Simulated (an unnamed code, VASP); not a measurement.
One calculation of CsI, two programs

```
Cs I
1.0
     4.60808    0.00000    0.00000
     0.00000    4.60808    0.00000
     0.00000    0.00000    4.60808
Cs I
1 1
Cartesian
  0.0000 0.0000 0.0000
  2.3040 2.3040 2.3040
```

Alike in both runs: task single point; functional r2SCAN0; k mesh 4 × 4 × 4; no spin polarisation.

|  | VASP | unnamed code |
| --- | --- | --- |
| version | VASP 6.6.1 | unnamed code |
| potentials or method | VASP PAW PBE potentials, release 64 (Cs_sv, I) | plane waves, PAW |
| plane-wave cutoff (eV) | 440 | 500 |
| occupations | gaussian, width 0.01 eV | fixed |
| valence electrons in the cell | 16 | 26 |

```tsv
	VASP	unnamed code	unnamed code less VASP
gap on the k mesh at the Fermi level (eV)	5.87	5.87	+0.005
pressure (GPa)	-0.1	-0.1	+0.05
```

VASP's potentials were made for PBE, not for r2SCAN0. VASP's potentials hold 16 valence electrons a cell and the unnamed code's 26, so a difference there can come from the potentials and not from the codes. The unnamed code's warnings: stress exchange threshold loose, stress scf threshold loose.

Neither program's run includes spin-orbit coupling.

Time and hardware:

|  | VASP | unnamed code |
| --- | --- | --- |
| wall time | not given | 62 s |
| run on | 1 core | 2 threads |
| processor | virtual AMD Turin | Arm Neoverse V1 |
| launch command | `mpirun -np 1 vasp_std > vasp.out` | `dft run input.yaml --threads 2 --pin off --max-ram 2211MiB --backend cpu --events-out ev --progress --plain --runs-dir out` |

Each run was timed once on a host shared with other jobs, which can slow it. A time includes anything else that the run computed. The unnamed code was a development build. These times show the scale of the cost.
